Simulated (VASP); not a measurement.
Input of a VASP 6.6.1 run:

Contents of INCAR:

```
PREC     = Accurate       # precision mode
ENCUT    = 400            # plane-wave cutoff, eV
EDIFF    = 1E-6           # SCF threshold, eV
ISMEAR   = 0              # smearing method
SIGMA    = 0.02           # smearing width, eV
LREAL    = False          # projectors in reciprocal space
LASPH    = True           # aspherical terms in the spheres
NELM     = 120            # most SCF steps
ALGO     = Normal         # electronic algorithm
ISIF     = 2              # what is computed and relaxed
LWAVE    = False          # write WAVECAR
LCHARG   = True           # write CHGCAR
GGA      = PE             # functional
IVDW     = 12             # dispersion correction
LELF     = True           # ELF
LVHAR    = True         
NBANDS   = 48             # bands
GGA_COMPAT= False
```

File KPOINTS:

```
Automatic mesh
0
Gamma
  2 2 2
```

File POSCAR:

```
Si
1.0
    0.0000000000      5.4300000000      5.4300000000
    5.4300000000      0.0000000000      5.4300000000
    5.4300000000      5.4300000000      0.0000000000
Si
17
Direct
    0.0072865562      0.0066000000      0.0066309392
    0.1318106814      0.1311464088      0.1311775322
    0.0008489871      0.0000465930      0.5049031308
    0.1216173112      0.1208302026      0.6354117864
    0.0008406077      0.5048720994      0.0000787293
    0.1216081952      0.6353827808      0.1208619705
   -0.0161028545      0.5048829650      0.5049100368
    0.1171346225      0.6277666667      0.6277972376
    0.5055374770      0.0001606814      0.0002010129
    0.6360576427      0.1209237569      0.1209650092
    0.5056720074     -0.0170283610      0.5051464088
    0.6285718232      0.1163016575      0.6279440147
    0.5056601289      0.5051072744     -0.0169886740
    0.6285604972      0.6279023020      0.1163465009
    0.4923270718      0.4914775322      0.4915261510
    0.6154917127      0.6145539595      0.6145922652
    0.3631809392      0.3621652855      0.3622015654
```

Potentials or basis: VASP PAW PBE potentials, release 64 (Si).

Command:

```sh
$ cat potpaw_PBE.64/Si/POTCAR > POTCAR
$ mpirun -np 1 vasp_std > vasp.out
```

(1) Predict the largest force.

(2) What does it give for the pressure?

## Answers

(1) 0.186 eV/Å.

(2) 2.2 GPa.

Caveat: the k points lie up to 0.50 Å⁻¹ apart.

The PBE+D3(BJ) single point behind this (17 atoms in its input) took 1.7 min (wall time) on one MPI rank of Intel Xeon (Emerald Rapids). The host was shared with other jobs.
